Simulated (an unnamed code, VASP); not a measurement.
**BiTe in VASP and in the unnamed code**

Contents of POSCAR:

```
BiTe
1.0
    0.0000000000      3.2835250000      3.2350000000
    3.2835250000      0.0000000000      3.2350000000
    3.2835250000      3.2835250000      0.0000000000
Bi Te
1 1
Direct
    0.0000000000      0.0000000000      0.0000000000
    0.5000000000      0.5000000000      0.5000000000
```

Contents of INCAR.step1:

```
ALGO = Normal
EDIFF = 1E-4
ENCUT = 520
GGA = PE
ISMEAR = 0
LASPH = T
LCHARG = F
LREAL = F
LWAVE = T
NBANDS = 18
NELM = 60
PREC = Accurate
SIGMA = 0.15
```

Contents of INCAR.step2:

```
ALGO = Normal
EDIFF = 1E-6
ENCUT = 520
ISIF = 2
ISMEAR = 0
ISTART = 1
LASPH = T
LCHARG = F
LMIXTAU = T
LREAL = F
LWAVE = F
METAGGA = R2SCAN
NBANDS = 18
NELM = 60
PREC = Accurate
SIGMA = 0.15
```

The input KPOINTS:

```
k-points
0
Gamma
  14 14 14
```

Input for the unnamed code:

```yaml
crystal:
  lattice:
    - [0.0, 3.283525, 3.235]
    - [3.283525, 0.0, 3.235]
    - [3.283525, 3.283525, 0.0]
  atoms:
    - { symbol: Bi, position: [0.0, 0.0, 0.0] }
    - { symbol: Te, position: [0.5, 0.5, 0.5] }
basis:
  ecutwfc: 500
kpoints:
  mp_grid: { grid: [14, 14, 14] }
hamiltonian:
  xc: r2scan
scf:
  occupations: { method: gaussian, width: 0.15 }
output:
  forces: true
  stress: true
  eigenvalues: true
```

Change from the starting cell: strain +0.015 along x and y, +0.000 along z, atoms carried along.

Alike in both runs: task single point; functional r2SCAN; k mesh 14 × 14 × 14; occupations gaussian, width 0.15 eV; no spin polarisation.

```csv
,VASP,unnamed code
version,VASP 6.6.1,unnamed code
potentials or method,"VASP PAW PBE potentials, release 64 (Bi_d, Te)","scalar-relativistic, plane waves, PAW"
plane-wave cutoff (eV),520,500
valence electrons in the cell,21,31
```

```tsv
	VASP	unnamed code	unnamed code less VASP
gap on the k mesh at the Fermi level (eV)	none	none	-
pressure (GPa)	-1.4	-1.4	+0.03
traceless stress, the component that is largest in VASP (GPa)	0.77	0.77	-0.001
```

VASP's potentials were made for PBE, not for r2SCAN. A gap of «none» marks a metal or a gap that the smearing closes. VASP's potentials hold 21 valence electrons a cell and the unnamed code's 31, so a difference there can come from the potentials and not from the codes.

Spin-orbit coupling is off throughout.

Time and hardware:

- unnamed code: 18 s of wall time on 1 thread of an Intel Xeon 6975P-C (Granite Rapids), started by `dft run input.yaml --threads 1 --pin off --max-ram 2560MiB --backend cpu --events-out ev --progress --plain --runs-dir out`.

Each time is that of a single run on a host shared with other jobs, which can slow it. A run may also have computed things that aren't shown. The unnamed code was a development build.
